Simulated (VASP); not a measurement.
Runs of VASP 6.6.1 on GdN. The structure is cubic, space group Fm-3m (No. 225). Conventional cell: a = 4.999 Å, b = 4.999 Å, c = 4.999 Å, α = 90.00°, β = 90.00°, γ = 90.00°. Within 3.3 Å of Gd (site symmetry m-3m) lie 6 N at 2.50 Å. Within 3.3 Å of N (site symmetry m-3m) lie 6 Gd at 2.50 Å. 

| spin | fixed moment (μB) | gap on the mesh (eV) | pressure (GPa) | moment (μB) |
| --- | --- | --- | --- | --- |
| collinear, ferromagnetic start | 7.7 | - | (a) | 7.70 |
| off | - | none | -4.9 | - |
| collinear, ferromagnetic start | - | none | -0.2 | 7.00 |
| collinear | - | none | -0.2 | 7.00 |
| collinear | 7.0 | - | -0.2 | 7.00 |

Alike in all rows: task single point; level PBE+U; potentials or basis VASP PAW PBE potentials, release 64 (Gd, N); Gd f U = 4.0 eV, J = 0.5 eV; cell as given; k mesh 7 × 7 × 7; cutoff (eV) 600; smearing gaussian 0.05 eV.

**Question.** Estimate the missing entries.

**Answer.** (a) 0.7.

Caveats: spin-orbit coupling is left out, which moves the levels of the heavy elements; a cell with one magnetic atom can't hold antiferromagnetic order, which such compounds often take (at least some runs); the total moment is fixed, so each spin has its own Fermi level and the state may be an excited one (at least some runs); the cell stands under tension (at least some runs); an odd number of electrons without spin polarisation forces a metal (at least some runs); a magnetic or distorted state may lie lower (at least some runs); U without spin polarisation on a metal has little footing (at least some runs).

A k mesh can miss the band edges, and the runs leave out spin-orbit coupling on Gd.

A gap of «none» marks levels without a gap at the run's occupations.

Run times: 5 timed runs behind this (PBE+U single point; inputs of 2 atoms) needed 39 to 66 s of wall time each (median 57 s), on one MPI rank of Intel Xeon (Emerald Rapids) or Intel Xeon 8481C. Launch command: `mpirun -np 1 vasp_std > vasp.out`. The hosts were shared, so the times are rough.
